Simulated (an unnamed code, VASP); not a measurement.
# One calculation of SnO2, two programs

```
Sn O
1.0
     3.21030    0.00000    0.00000
    -1.60515    2.78020    0.00000
     0.00000    0.00000   10.75259
Sn O
2 4
Direct
  0.00000 0.00000 0.50000
  0.00000 0.00000 0.00000
  0.66667 0.33333 0.40179
  0.66667 0.33333 0.09821
  0.33333 0.66667 0.59821
  0.33333 0.66667 0.90179
```

Alike in both runs: task single point; functional PBE; dispersion D3(BJ); k mesh 12 × 12 × 4; occupations gaussian, width 0.05 eV; no spin polarisation.

```csv
,VASP,unnamed code
version,VASP 6.6.1,unnamed code
potentials or method,"VASP PAW PBE potentials, release 64 (Sn_d, O)","scalar-relativistic, plane waves, PAW"
plane-wave cutoff (eV),520,520
valence electrons in the cell,52,52
```

VASP gave:

```
gap on the k mesh at the Fermi level (eV)                     : 2.12
least direct gap on the mesh (eV)                             : 2.44
pressure (GPa)                                                : -2.4
traceless stress, the component that is largest in VASP (GPa) : -1.53
rms of the force components (eV/Å)                            : 0.216
```

Problem. Estimate the unnamed code's values.

Solution. gap on the k mesh at the Fermi level (eV): 2.14; least direct gap on the mesh (eV): 2.46; pressure (GPa): -2.9; traceless stress, the component that is largest in VASP (GPa): -1.23; rms of the force components (eV/Å): 0.242.

Atom by atom the forces differ by 0.026 eV/Å (rms over components).

Cost of the runs:

- unnamed code: 4.3 s of wall time on 1 thread of an AMD EPYC 9R45 (Zen 5), started by `dft run input.yaml --threads 1 --pin off --max-ram 2048MiB --backend cpu --events-out ev --progress --plain --runs-dir out`.

Each time is that of a single run on a shared host, so it is rough. A run may also have computed things that aren't shown. The unnamed code was a development build. These times show the scale of the cost.
